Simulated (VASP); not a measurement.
# HfSiO4 (I4_1/amd) in VASP: relaxation of cell and atoms with LDA

Aim: the relaxation of cell and atoms of HfSiO4 with LDA.

Everything below comes from runs of VASP 6.6.1. Logs are shortened: lines on timing, memory, paths and dates and some standing lists are left out, and cuts for length are marked.

## (1) The cell of the first run

The structure is tetragonal, space group I4_1/amd (No. 141). The conventional cell has a = 6.645 Å, b = 6.645 Å, c = 6.014 Å, α = 90.00°, β = 90.00°, γ = 90.00°. Within 2.8 Å of Hf (site symmetry -4m2) lie 8 O at 2.14 to 2.28 Å. Within 2.2 Å of Si (site symmetry -4m2) lie 4 O at 1.64 Å. Within 2.3 Å of O (site symmetry m) lie 1 Si at 1.64 Å and 2 Hf at 2.14 to 2.28 Å.

## (2) Relaxation of cell and atoms, LDA

File INCAR:

```
ALGO = Normal
EDIFF = 1E-6
EDIFFG = -0.005
ENCUT = 600
GGA = CA
IBRION = 2
ISIF = 3
ISMEAR = -1
LASPH = True
LCHARG = False
LREAL = False
LWAVE = False
NELM = 60
NSW = 80
PREC = Accurate
SIGMA = 0.02
```

File KPOINTS:

```
k-points
0
Gamma
  6 6 6
```

File POSCAR:

```
HfSiO4
1.0
   -3.3227451994      3.3227451994      3.0072237612
    3.3227451994     -3.3227451994      3.0072237612
    3.3227451994      3.3227451994     -3.0072237612
Hf Si O
2 2 8
Direct
    0.7500000000      0.2500000000      0.5000000000
    0.0000000000      0.0000000000      0.0000000000
    0.2500000000      0.7500000000      0.5000000000
    0.5000000000      0.5000000000      0.0000000000
    0.1347369475      0.3189317713      0.8158051762
    0.0689317713      0.7531265951      0.6841948238
    0.5031265951      0.3189317713      0.1841948238
    0.0689317713      0.3847369475      0.3158051762
    0.6152630525      0.9310682287      0.6841948238
    0.6810682287      0.8652630525      0.1841948238
    0.2468734049      0.9310682287      0.3158051762
    0.6810682287      0.4968734049      0.8158051762
```

Potentials or basis: VASP PAW LDA potentials, release 64 (Hf_pv, Si, O).

Started as:

```
cat potpaw_LDA.64/Hf_pv/POTCAR potpaw_LDA.64/Si/POTCAR potpaw_LDA.64/O/POTCAR > POTCAR
mpirun -np 1 vasp_std > vasp.out
```

OUTCAR:

```text
EDIFF = 1E-6
   EDIFFG = -0.005
   ENCUT = 600
   GGA = CA
   IBRION = 2
   ISIF = 3
   ISMEAR = -1
   LASPH = True
   LREAL = False
   NELM = 60
   NSW = 80
   PREC = Accurate

 ion  position               nearest neighbor table
   1  0.750  0.250  0.500-   7 2.14  12 2.14  10 2.14   5 2.14   8 2.28   9 2.28   6 2.28  11 2.28
                             3 3.01   3 3.01   2 3.65   2 3.65   2 3.65   2 3.65
   2  0.000  0.000  0.000-   6 2.14  11 2.14   9 2.14   8 2.14  10 2.28   5 2.28   7 2.28  12 2.28
                             4 3.01   4 3.01   1 3.65   1 3.65   1 3.65   1 3.65
   3  0.250  0.750  0.500-   6 1.64   8 1.64   9 1.64  11 1.64   1 3.01   1 3.01
   4  0.500  0.500  0.000-   5 1.64   7 1.64  10 1.64  12 1.64   2 3.01   2 3.01
   5  0.135  0.319  0.816-   4 1.64   1 2.14   2 2.28
   6  0.069  0.753  0.684-   3 1.64   2 2.14   1 2.28
   7  0.503  0.319  0.184-   4 1.64   1 2.14   2 2.28
   8  0.069  0.385  0.316-   3 1.64   2 2.14   1 2.28
   9  0.615  0.931  0.684-   3 1.64   2 2.14   1 2.28
  10  0.681  0.865  0.184-   4 1.64   1 2.14   2 2.28
  11  0.247  0.931  0.316-   3 1.64   2 2.14   1 2.28
  12  0.681  0.497  0.816-   4 1.64   1 2.14   2 2.28

  LATTYP: Found a body centered tetragonal cell.
 ALAT       =     6.6454903988
 C/A-ratio  =     0.9050419399

  Lattice vectors:

 A1 = (  -3.3227451994,   3.3227451994,   3.0072237612)
 A2 = (   3.3227451994,  -3.3227451994,   3.0072237612)
 A3 = (   3.3227451994,   3.3227451994,  -3.0072237612)

Analysis of symmetry for initial positions (statically):
=====================================================================
 Subroutine PRICEL returns:
 Original cell was already a primitive cell.

 Routine SETGRP: Setting up the symmetry group for a
 body centered tetragonal supercell.

 Subroutine GETGRP returns: Found 16 space group operations
 (whereof  8 operations were pure point group operations)
 out of a pool of 16 trial point group operations.

The static configuration has the point symmetry D_2d.
 The point group associated with its full space group is D_4h.

Analysis of symmetry for dynamics (positions and initial velocities):
=====================================================================
 Subroutine PRICEL returns:
 Original cell was already a primitive cell.

 Routine SETGRP: Setting up the symmetry group for a
 body centered tetragonal supercell.

 Subroutine GETGRP returns: Found 16 space group operations
 (whereof  8 operations were pure point group operations)
 out of a pool of 16 trial point group operations.

The dynamic configuration has the point symmetry D_2d.
 The point group associated with its full space group is D_4h.

 Subroutine INISYM returns: Found 16 space group operations
 (whereof  8 operations are pure point group operations),
 and found     1 'primitive' translations

----------------------------------------------------------------------------------------

                                     Primitive cell

  volume of cell :     132.8066

  direct lattice vectors                    reciprocal lattice vectors
    -3.322745199  3.322745199  3.007223761     0.000000000  0.150477984  0.166266311
     3.322745199 -3.322745199  3.007223761     0.150477984  0.000000000  0.166266311
     3.322745199  3.322745199 -3.007223761     0.150477984  0.150477984  0.000000000

  length of vectors
     5.578948474  5.578948474  5.578948474     0.224250105  0.224250105  0.212808006

  position of ions in fractional coordinates (direct lattice)
     0.750000000  0.250000000  0.500000000
     0.000000000  0.000000000  0.000000000
     0.250000000  0.750000000  0.500000000
     0.500000000  0.500000000  0.000000000
     0.134736948  0.318931771  0.815805176
     0.068931771  0.753126595  0.684194824
     0.503126595  0.318931771  0.184194824
     0.068931771  0.384736948  0.315805176
     0.615263052  0.931068229  0.684194824
     0.681068229  0.865263052  0.184194824
     0.246873405  0.931068229  0.315805176
     0.681068229  0.496873405  0.815805176

  ion indices of the primitive-cell ions
   primitive index   ion index
                 1           1
                 2           2
[... 27 lines left out ...]
     0.037375018  0.037375018  0.035468001

  Shift w.r.t. Gamma in fractional coordinates (k-lattice)
     0.000000000  0.000000000  0.000000000

 Subroutine IBZKPT returns following result:
 ===========================================

 Found     30 irreducible k-points:

 Following reciprocal coordinates:
            Coordinates               Weight
  0.000000  0.000000  0.000000      1.000000
  0.166667  0.000000  0.000000      8.000000
  0.333333  0.000000 -0.000000      8.000000
  0.500000  0.000000  0.000000      4.000000
  0.166667  0.166667  0.000000      8.000000
  0.333333  0.166667 -0.000000     16.000000
[... 16 lines left out ...]
 -0.333333 -0.333333  0.166667      8.000000
 -0.166667 -0.333333  0.166667      8.000000
 [... further k-points ...]
   k-points           NKPTS =     30   k-points in BZ     NKDIM =     30   number of bands    NBANDS=     45
   number of dos      NEDOS =    301   number of ions     NIONS =     12
   total plane-waves  NPLWV = 110592
   dimension x,y,z NGX =    48 NGY =   48 NGZ =   48
   dimension x,y,z NGXF=    96 NGYF=   96 NGZF=   96
   ions per type =               2   2   8
   NGX,Y,Z   is equivalent  to a cutoff of  14.30, 14.30, 14.30 a.u.
   NGXF,Y,Z  is equivalent  to a cutoff of  28.61, 28.61, 28.61 a.u.
 SYSTEM =  unknown system
   PREC   = accura    normal or accurate (medium, high low for compatibility)
   ISTART =      0    job   : 0-new  1-cont  2-samecut
   ICHARG =      2    charge: 1-file 2-atom 10-const
   ISPIN  =      1    spin polarized calculation?
   LNONCOLLINEAR =      F non collinear calculations
   LSORBIT =      F    spin-orbit coupling
   LASPH  =      T    aspherical Exc in radial PAW
   ENCUT  =  600.0 eV  44.10 Ry    6.64 a.u.  11.14 11.14 11.14*2*pi/ulx,y,z
   NELM   =     60;   NELMIN=  2; NELMDL= -5     # of ELM steps
   EDIFF  = 0.1E-05   stopping-criterion for ELM
   LREAL  =      F    real-space projection
   EDIFFG = -.5E-02   stopping-criterion for IOM
   NSW    =     80    number of steps for IOM
   IBRION =      2    ionic relax: 0-MD 1-quasi-New 2-CG
   NFREE  =      1    steps in history (QN), initial steepest desc. (CG)
   ISIF   =      3    stress and relaxation
   ISYM   =      2    0-nonsym 1-usesym 2-fastsym
   POTIM  = 0.5000    time-step for ionic-motion
   TEBEG  =    0.0;   TEEND  =   0.0 temperature during run
   PSTRESS=    0.0 pullay stress
   NELECT =      76.0000    total number of electrons
   NUPDOWN=      -1.0000    fix difference up-down
   EMIN   =  10.00;   EMAX   =-10.00  energy-range for DOS
   EFERMI =   0.00;   METHOD = LEGACY
   ISMEAR =    -1;   SIGMA  =   0.02  broadening in eV -4-tet -1-fermi 0-gaus
   EFERMI_NEDOS =   21; number of points for ismear=-14 and -15
   IALGO  =     38    algorithm
   IMIX   =      4    mixing-type and parameters
     AMIX     =   0.40;   BMIX     =  1.00
     AMIX_MAG =   1.60;   BMIX_MAG =  1.00
  volume/ion in A,a.u.               =      11.07        74.69
  Fermi-wavevector in a.u.,A,eV,Ry     =   1.359167  2.568453 25.134510  1.847334
  Thomas-Fermi vector in A             =   2.485938
   LORBIT       =      0    0 simple, 1 ext, 2 COOP (PROOUT), +10 PAW based schemes
   GGA     = CA    functional components
   LHFCALC =     F    Hartree Fock is set to
   AEXX    =    0.0000 exact exchange contribution
   IVDW    =     0    specifies the selected vdW correction
   LEPSILON=     F    determine dielectric tensor
   LRPA    =     F    only Hartree local field effects (RPA)
 conjugate gradient relaxation of ions
 non-spin polarized calculation
  energy-cutoff  :      600.00
  volume of cell :      132.81
 maximum number of plane-waves:      4460
 NGX is ok and might be reduce to    48
   NGX = 23   NGY = 23   NGZ = 23

--------------------------------------- Ionic step        1  -------------------------------------------

 number of electron      76.0000007 magnetization

 Free energy of the ion-electron system (eV)
  ---------------------------------------------------
  ext. energy  EPLUGINS =         0.00000000
  ---------------------------------------------------
  free energy    TOTEN  =      -118.78364147 eV

  energy without entropy =     -118.78364147  energy(sigma->0) =     -118.78364147

------------------------ aborting loop because EDIFF is reached ----------------------------------------

  FORCE on cell =-STRESS in cart. coord.  units (eV):
  Direction    XX          YY          ZZ          XY          YZ          ZX
  --------------------------------------------------------------------------------------
  -------------------------------------------------------------------------------------
  Total      -10.5507767    -10.5507767    -11.1225564      0.0000000      0.0000000      0.0000000
  in kB     -127.2844060   -127.2844060   -134.1823479      0.0000000      0.0000000      0.0000000
  external PRESSURE =    -129.5837200 kB  Pullay stress =       0.0000000 kB
[... 119 lines left out ...]
  FREE ENERGIE OF THE ION-ELECTRON SYSTEM (eV)
  ---------------------------------------------------
  free  energy   TOTEN  =      -119.1006359334 eV

  energy  without entropy=     -119.1006359334  energy(sigma->0) =     -119.10063593

[... ionic steps 4 to 11 ...]

--------------------------------------- Ionic step       12  -------------------------------------------

 number of electron      76.0000012 magnetization

------------------------ aborting loop because EDIFF is reached ----------------------------------------
[... 87 lines left out ...]
--------------------------------------- Ionic step       14  -------------------------------------------

 number of electron      76.0000012 magnetization

 Free energy of the ion-electron system (eV)
  ---------------------------------------------------
  ext. energy  EPLUGINS =         0.00000000
  ---------------------------------------------------
  free energy    TOTEN  =      -119.12037591 eV

  energy without entropy =     -119.12037591  energy(sigma->0) =     -119.12037591

 E-fermi :   3.7618     XC(G=0): -11.7526

 val. band max:        3.3250048937   @ k =   0.0000   0.0000   0.0000
 cond. band min:       8.7501501045   @ k =   0.5000   0.5000   0.0000
 fundamental gap:      5.4251452108
 Fermi energy:         3.7618214624

 k-point     1 :       0.0000    0.0000    0.0000
  band No.  band energies     occupation
      1     -25.5947      2.00000
      2     -25.5947      2.00000
      3     -25.4991      2.00000
      4     -25.4864      2.00000
      5     -25.3750      2.00000
      6     -25.3750      2.00000
[... 1141 lines left out ...]
     44      10.8393      0.00000
     45      11.4621      0.00000

 [... further k-points ...]

------------------------ aborting loop because EDIFF is reached ----------------------------------------

  FORCE on cell =-STRESS in cart. coord.  units (eV):
  Direction    XX          YY          ZZ          XY          YZ          ZX
  --------------------------------------------------------------------------------------
  -------------------------------------------------------------------------------------
  Total       -0.0010071     -0.0010071      0.0059734      0.0000000      0.0000000      0.0000000
  in kB       -0.0128938     -0.0128938      0.0764786      0.0000000      0.0000000      0.0000000
  external PRESSURE =       0.0168970 kB  Pullay stress =       0.0000000 kB
[... 27 lines left out ...]
  FREE ENERGIE OF THE ION-ELECTRON SYSTEM (eV)
  ---------------------------------------------------
  free  energy   TOTEN  =      -119.1203759117 eV

  energy  without entropy=     -119.1203759117  energy(sigma->0) =     -119.12037591

 reached required accuracy - stopping structural energy minimisation
```

Wall time 17 min (1 thread of Intel Xeon 6975P-C (Granite Rapids), shared host); peak memory 0.42 GiB.

Results:

| Quantity | Value |
| --- | --- |
| Free energy | -119.1204 eV |
| Relaxed volume | 10.43 Å³/atom |
| Relaxed cell | a = 5.468 Å, b = 5.468 Å, c = 5.468 Å, α = 107.02°, β = 107.02°, γ = 114.50° |
| Space group after relaxing (to 0.1 Å) | I4_1/amd (No. 141) |
| Energy gained by relaxing | 28.1 meV/atom |
| Ionic steps | 14 |
| Pressure after relaxing | 0.0 GPa |
| Band gap on the k mesh | 5.43 eV (least direct gap 5.82 eV) |

Step by step:
```csv
step,energy change (eV),largest force (eV/Å),pressure (GPa),volume (Å³)
1,0.0000,0.2225,-12.96,132.81
2,0.2941,0.9149,23.38,116.33
3,-0.3170,0.4802,-0.02,125.58
4,-0.3171,0.4862,0.27,125.43
5,-0.3011,0.6967,0.01,124.74
6,-0.3355,0.0190,0.09,125.14
7,-0.3366,0.0116,-0.15,125.22
8,-0.3366,0.0099,-0.20,125.24
9,-0.3366,0.0101,-0.18,125.23
10,-0.3367,0.0188,0.16,125.07
11,-0.3367,0.0108,0.01,125.15
12,-0.3367,0.0064,0.01,125.13
13,-0.3367,0.0065,0.01,125.13
14,-0.3367,0.0008,0.00,125.14
```

Final structure:
```
Hf Si O
1.0
    -3.25209    3.25209    2.95807
     3.25209   -3.25209    2.95807
     3.25209    3.25209   -2.95807
Hf Si O
2 2 8
Direct
  0.75000 0.25000 0.50000
  0.00000 0.00000 0.00000
  0.25000 0.75000 0.50000
  0.50000 0.50000 0.00000
  0.13199 0.31749 0.81449
  0.06749 0.75300 0.68551
  0.50300 0.31749 0.18551
  0.06749 0.38199 0.31449
  0.61801 0.93251 0.68551
  0.68251 0.86801 0.18551
  0.24700 0.93251 0.31449
  0.68251 0.49700 0.81449
```

Caveat: spin-orbit coupling is left out, which moves the levels of the heavy elements.
